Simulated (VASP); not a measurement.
A run of VASP 6.6.1 is set up as follows.

Contents of INCAR:

```
PREC = Accurate
ENCUT = 600
EDIFF = 1E-6
ISMEAR = -1
SIGMA = 0.05
LREAL = F
LASPH = T
NELM = 100
ALGO = Normal
ISIF = 3
LWAVE = F
LCHARG = F
GGA = PE
IBRION = 2
NSW = 60
EDIFFG = -0.01
```

KPOINTS

```
regular mesh
0
Gamma
  6 6 6
```

The input POSCAR:

```
LiY3
1.0
    0.0000000000      3.8998520000      3.8998520000
    3.8998520000      0.0000000000      3.8998520000
    3.8998520000      3.8998520000      0.0000000000
Y Li
3 1
Direct
    0.5000000000      0.5000000000      0.5000000000
    0.7500000000      0.7500000000      0.7500000000
    0.2500000000      0.2500000000      0.2500000000
    0.0000000000      0.0000000000      0.0000000000
```

Potentials or basis: VASP PAW PBE potentials, release 64 (Y_sv, Li_sv).

Launch:

```console
$ cat potpaw_PBE.64/Y_sv/POTCAR potpaw_PBE.64/Li_sv/POTCAR > POTCAR
$ mpirun -np 1 vasp_std > vasp.out
```

Task: Predict the space group after relaxing (to 0.1 Å).

Result: Fm-3m (No. 225).

Task: Predict the relaxed cell.

Result: a = 5.510 Å, b = 5.510 Å, c = 5.510 Å, α = 60.00°, β = 60.00°, γ = 60.00°.

The path:
```csv
step,energy change (eV),largest force (eV/Å),pressure (GPa),volume (Å³)
1,0.0000,0.0000,-0.11,118.62
2,-0.0001,0.0000,-0.01,118.28
```

Caveat: the cutoff is under 1.25 times the usual one of these potentials, so pressure, stress and relaxed cells hold a basis-set (Pulay) error.

The PBE cell relaxation behind this (4 atoms in its input) took 1.9 min of wall time on one MPI rank of Intel Xeon Platinum 8488C (Sapphire Rapids). The host was shared with other jobs, which can slow a run.
